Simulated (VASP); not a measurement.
# Au (Fm-3m) in VASP: single point with PBEsol

Aim: the single point of Au with PBEsol.

Program: VASP 6.6.1. These are calculated values, not measurements. Logs are shortened: lines on timing, memory, paths and dates and some standing lists are left out, and cuts for length are marked.

### Step 1. The cell of the first run

The structure is cubic, space group Fm-3m (No. 225). The conventional cell has a = 4.084 Å, b = 4.084 Å, c = 4.084 Å, α = 90.00°, β = 90.00°, γ = 90.00°. Within 3.8 Å of Au (site symmetry m-3m) lie 12 Au at 2.89 Å.

### Step 2. Single point, PBEsol

Input file INCAR:

```
  ALGO = Normal
  EDIFF = 1E-6
  ENCUT = 500
  GGA = PS
  GGA_COMPAT = False
  ISIF = 2
  ISMEAR = 0
  LASPH = True
  LCHARG = True
  LELF = True
  LREAL = False
  LVHAR = True
  LWAVE = False
  NBANDS = 12
  NELM = 120
  PREC = Accurate
  SIGMA = 0.1
```

Input file KPOINTS:

```
k-points
0
Gamma
  26 26 26
```

Input file POSCAR:

```
Au
1.0
    0.0000000000      2.0418217813      2.0418217813
    2.0418217813      0.0000000000      2.0418217813
    2.0418217813      2.0418217813      0.0000000000
Au
1
Direct
    0.0000000000      0.0000000000      0.0000000000
```

Potentials or basis: VASP PAW PBE potentials, release 64 (Au).

Run with:

```sh
$ cat potpaw_PBE.64/Au/POTCAR > POTCAR
$ mpirun -np 1 vasp_std > vasp.out
```

OUTCAR:

```text
EDIFF = 1E-6
   ENCUT = 500
   GGA = PS
   ISIF = 2
   ISMEAR = 0
   LASPH = True
   LREAL = False
   NELM = 120
   PREC = Accurate

 ion  position               nearest neighbor table
   1  0.000  0.000  0.000-

  LATTYP: Found a face centered cubic cell.
 ALAT       =     4.0836435626

  Lattice vectors:

 A1 = (   0.0000000000,   2.0418217813,   2.0418217813)
 A2 = (   2.0418217813,   0.0000000000,   2.0418217813)
 A3 = (   2.0418217813,   2.0418217813,   0.0000000000)

Analysis of symmetry for initial positions (statically):
=====================================================================
 Subroutine PRICEL returns:
 Original cell was already a primitive cell.

 Routine SETGRP: Setting up the symmetry group for a
 face centered cubic supercell.

 Subroutine GETGRP returns: Found 48 space group operations
 (whereof 48 operations were pure point group operations)
 out of a pool of 48 trial point group operations.

The static configuration has the point symmetry O_h .

Analysis of symmetry for dynamics (positions and initial velocities):
=====================================================================
 Subroutine PRICEL returns:
 Original cell was already a primitive cell.

 Routine SETGRP: Setting up the symmetry group for a
 face centered cubic supercell.

 Subroutine GETGRP returns: Found 48 space group operations
 (whereof 48 operations were pure point group operations)
 out of a pool of 48 trial point group operations.

The dynamic configuration has the point symmetry O_h .

 Subroutine INISYM returns: Found 48 space group operations
 (whereof 48 operations are pure point group operations),
 and found     1 'primitive' translations

----------------------------------------------------------------------------------------

                                     Primitive cell

  volume of cell :      17.0249

  direct lattice vectors                    reciprocal lattice vectors
     0.000000000  2.041821781  2.041821781    -0.244879355  0.244879355  0.244879355
     2.041821781  0.000000000  2.041821781     0.244879355 -0.244879355  0.244879355
     2.041821781  2.041821781  0.000000000     0.244879355  0.244879355 -0.244879355

  length of vectors
     2.887572055  2.887572055  2.887572055     0.424143484  0.424143484  0.424143484

  position of ions in fractional coordinates (direct lattice)
     0.000000000  0.000000000  0.000000000

  ion indices of the primitive-cell ions
   primitive index   ion index
                 1           1

----------------------------------------------------------------------------------------

 KPOINTS: k-points

Automatic generation of k-mesh.
 Grid dimensions read from file:
 generate k-points for:   26   26   26

 Generating k-lattice:

  Cartesian coordinates                     Fractional coordinates (reciprocal lattice)
    -0.009418437  0.009418437  0.009418437     0.038461538  0.000000000  0.000000000
     0.009418437 -0.009418437  0.009418437     0.000000000  0.038461538  0.000000000
     0.009418437  0.009418437 -0.009418437     0.000000000  0.000000000  0.038461538

  Length of vectors
     0.016313211  0.016313211  0.016313211

  Shift w.r.t. Gamma in fractional coordinates (k-lattice)
     0.000000000  0.000000000  0.000000000

 Subroutine IBZKPT returns following result:
 ===========================================

 Found    511 irreducible k-points:

 Following reciprocal coordinates:
            Coordinates               Weight
  0.000000  0.000000  0.000000      1.000000
  0.038462  0.000000  0.000000      8.000000
  0.076923  0.000000  0.000000      8.000000
  0.115385  0.000000  0.000000      8.000000
  0.153846  0.000000  0.000000      8.000000
  0.192308  0.000000  0.000000      8.000000
[... 16 lines left out ...]
  0.346154  0.038462  0.000000     24.000000
  0.384615  0.038462  0.000000     24.000000
 [... further k-points ...]
   k-points           NKPTS =    511   k-points in BZ     NKDIM =    511   number of bands    NBANDS=     12
   number of dos      NEDOS =    301   number of ions     NIONS =      1
   total plane-waves  NPLWV =  13824
   dimension x,y,z NGX =    24 NGY =   24 NGZ =   24
   dimension x,y,z NGXF=    48 NGYF=   48 NGZF=   48
   ions per type =               1
   NGX,Y,Z   is equivalent  to a cutoff of  13.82, 13.82, 13.82 a.u.
   NGXF,Y,Z  is equivalent  to a cutoff of  27.63, 27.63, 27.63 a.u.
 SYSTEM =  unknown system
   PREC   = accura    normal or accurate (medium, high low for compatibility)
   ISTART =      0    job   : 0-new  1-cont  2-samecut
   ICHARG =      2    charge: 1-file 2-atom 10-const
   ISPIN  =      1    spin polarized calculation?
   LNONCOLLINEAR =      F non collinear calculations
   LSORBIT =      F    spin-orbit coupling
   LASPH  =      T    aspherical Exc in radial PAW
   ENCUT  =  500.0 eV  36.75 Ry    6.06 a.u.   5.26  5.26  5.26*2*pi/ulx,y,z
   NELM   =    120;   NELMIN=  2; NELMDL= -5     # of ELM steps
   EDIFF  = 0.1E-05   stopping-criterion for ELM
   LREAL  =      F    real-space projection
   EDIFFG = 0.1E-04   stopping-criterion for IOM
   NSW    =      0    number of steps for IOM
   IBRION =     -1    ionic relax: 0-MD 1-quasi-New 2-CG
   NFREE  =      0    steps in history (QN), initial steepest desc. (CG)
   ISIF   =      2    stress and relaxation
   ISYM   =      2    0-nonsym 1-usesym 2-fastsym
   POTIM  = 0.5000    time-step for ionic-motion
   TEBEG  =    0.0;   TEEND  =   0.0 temperature during run
   PSTRESS=    0.0 pullay stress
   NELECT =      11.0000    total number of electrons
   NUPDOWN=      -1.0000    fix difference up-down
   EMIN   =  10.00;   EMAX   =-10.00  energy-range for DOS
   EFERMI =   0.00;   METHOD = LEGACY
   ISMEAR =     0;   SIGMA  =   0.10  broadening in eV -4-tet -1-fermi 0-gaus
   EFERMI_NEDOS =   21; number of points for ismear=-14 and -15
   IALGO  =     38    algorithm
   IMIX   =      4    mixing-type and parameters
     AMIX     =   0.40;   BMIX     =  1.00
     AMIX_MAG =   1.60;   BMIX_MAG =  1.00
  volume/ion in A,a.u.               =      17.02       114.89
  Fermi-wavevector in a.u.,A,eV,Ry     =   1.415287  2.674505 27.252982  2.003038
  Thomas-Fermi vector in A             =   2.536741
   LORBIT       =      0    0 simple, 1 ext, 2 COOP (PROOUT), +10 PAW based schemes
   GGA     = PS    functional components
   LHFCALC =     F    Hartree Fock is set to
   AEXX    =    0.0000 exact exchange contribution
   IVDW    =     0    specifies the selected vdW correction
   LEPSILON=     F    determine dielectric tensor
   LRPA    =     F    only Hartree local field effects (RPA)
 non-spin polarized calculation
 Gauss-broadening in eV      SIGMA  =   0.10
  energy-cutoff  :      500.00
  volume of cell :       17.02
 maximum number of plane-waves:       447
 NGX is ok and might be reduce to    24

 number of electron      11.0000000 magnetization

 Free energy of the ion-electron system (eV)
  ---------------------------------------------------
  ext. energy  EPLUGINS =         0.00000000
  ---------------------------------------------------
  free energy    TOTEN  =        -3.92541267 eV

  energy without entropy =       -3.92425209  energy(sigma->0) =       -3.92483238

 E-fermi :   9.3025     XC(G=0): -12.8907

 val. band max:        9.2585224007   @ k =   0.4615   0.2308   0.0000
 cond. band min:       9.3042467928   @ k =   0.5000   0.3077   0.1154
 fundamental gap:      0.0457243921
 Fermi energy:         9.3024668930

 k-point     1 :       0.0000    0.0000    0.0000
  band No.  band energies     occupation
      1      -0.6367      2.00000
      2       4.6108      2.00000
      3       4.6108      2.00000
      4       4.6108      2.00000
      5       6.1433      2.00000
      6       6.1433      2.00000
      7      23.7933      0.00000
      8      27.7934      0.00000
      9      27.7934      0.00000
     10      27.7934      0.00000
     11      32.6632      0.00000
     12      37.3374      0.00000

 k-point     2 :       0.0385    0.0000    0.0000
  band No.  band energies     occupation
      1      -0.5847      2.00000
      2       4.5930      2.00000
      3       4.6291      2.00000
      4       4.6291      2.00000
      5       6.1346      2.00000
      6       6.1346      2.00000
      7      23.8567      0.00000
      8      27.4251      0.00000
      9      27.8559      0.00000
     10      27.8559      0.00000
     11      33.0021      0.00000
     12      36.5026      0.00000

 k-point     3 :       0.0769    0.0000    0.0000
  band No.  band energies     occupation
      1      -0.4307      2.00000
      2       4.5437      2.00000
      3       4.6808      2.00000
      4       4.6808      2.00000
      5       6.1123      2.00000
      6       6.1123      2.00000
      7      24.0307      0.00000
      8      26.5454      0.00000
      9      28.0382      0.00000
     10      28.0382      0.00000
     11      33.5191      0.00000
     12      35.5534      0.00000
[... 286 lines left out ...]
 k-point    23 :       0.3462    0.0385    0.0000
  band No.  band energies     occupation
      1       1.8281      2.00000
      2       4.7359      2.00000
      3       4.8037      2.00000
      4       5.1995      2.00000
      5       6.7406      2.00000
      6       6.8786      2.00000
      7      17.1621      0.00000
      8      24.1655      0.00000
      9      27.3513      0.00000
     10      28.4193      0.00000
     11      32.2456      0.00000
     12      32.8830      0.00000

 k-point    24 :       0.3846    0.0385    0.0000
  band No.  band energies     occupation
      1       1.9369      2.00000
      2       4.6654      2.00000
      3       4.7349      2.00000
      4       5.8244      2.00000
      5       7.0642      2.00000
      6       7.0723      2.00000
      7      15.6793      0.00000
      8      23.8243      0.00000
      9      26.8873      0.00000
     10      27.6516      0.00000
     11      33.1408      0.00000
     12      33.2735      0.00000

 [... further k-points ...]

------------------------ aborting loop because EDIFF is reached ----------------------------------------

  FORCE on cell =-STRESS in cart. coord.  units (eV):
  Direction    XX          YY          ZZ          XY          YZ          ZX
  --------------------------------------------------------------------------------------
  -------------------------------------------------------------------------------------
  Total       -0.0384689     -0.0384689     -0.0384689      0.0000000      0.0000000     -0.0000000
  in kB       -3.6202388     -3.6202388     -3.6202388      0.0000000      0.0000000     -0.0000000
  external PRESSURE =      -3.6202388 kB  Pullay stress =       0.0000000 kB

 VOLUME and BASIS-vectors are now :
 -----------------------------------------------------------------------------
  energy-cutoff  :      500.00
  volume of cell :       17.02
      direct lattice vectors                 reciprocal lattice vectors
     0.000000000  2.041821781  2.041821781    -0.244879355  0.244879355  0.244879355
     2.041821781  0.000000000  2.041821781     0.244879355 -0.244879355  0.244879355
     2.041821781  2.041821781  0.000000000     0.244879355  0.244879355 -0.244879355

 POSITION                                       TOTAL-FORCE (eV/Angst)
 -----------------------------------------------------------------------------------
      0.00000      0.00000      0.00000         0.000000      0.000000      0.000000
 -----------------------------------------------------------------------------------
    total drift:                               -0.000000      0.000000      0.000000

  FREE ENERGIE OF THE ION-ELECTRON SYSTEM (eV)
  ---------------------------------------------------
  free  energy   TOTEN  =        -3.9254126730 eV

  energy  without entropy=       -3.9242520904  energy(sigma->0) =       -3.92483238
```

It took 60 s on 1 thread of Intel Xeon (Emerald Rapids), shared host; peak memory 0.22 GiB.

What came out:

```yaml
Free_energy: -3.9254 eV
Pressure: -0.4 GPa
Band_gap_on_the_k_mesh: zero (an odd number of electrons rules out a gap without spin polarisation)
```

Levels at points of the mesh, in eV from the Fermi level:
```
           k point  band 4  band 5  band 6  band 7  band 8  band 9
(0.00, 0.00, 0.00)   -4.69   -3.16   -3.16   14.49   18.49   18.49
(0.50, 0.00, 0.00)   -1.95   -1.95   -1.04    3.05   13.93   17.09
(0.50, 0.50, 0.00)   -1.63   -1.63    0.94    5.74    9.95    9.95
```

Caveat: the PAW data sets were made with another functional, which shifts forces and pressure a little; spin-orbit coupling is left out, which moves the levels of the heavy elements.

The gap in the log of VASP goes by the Fermi energy; the results here count the filled bands.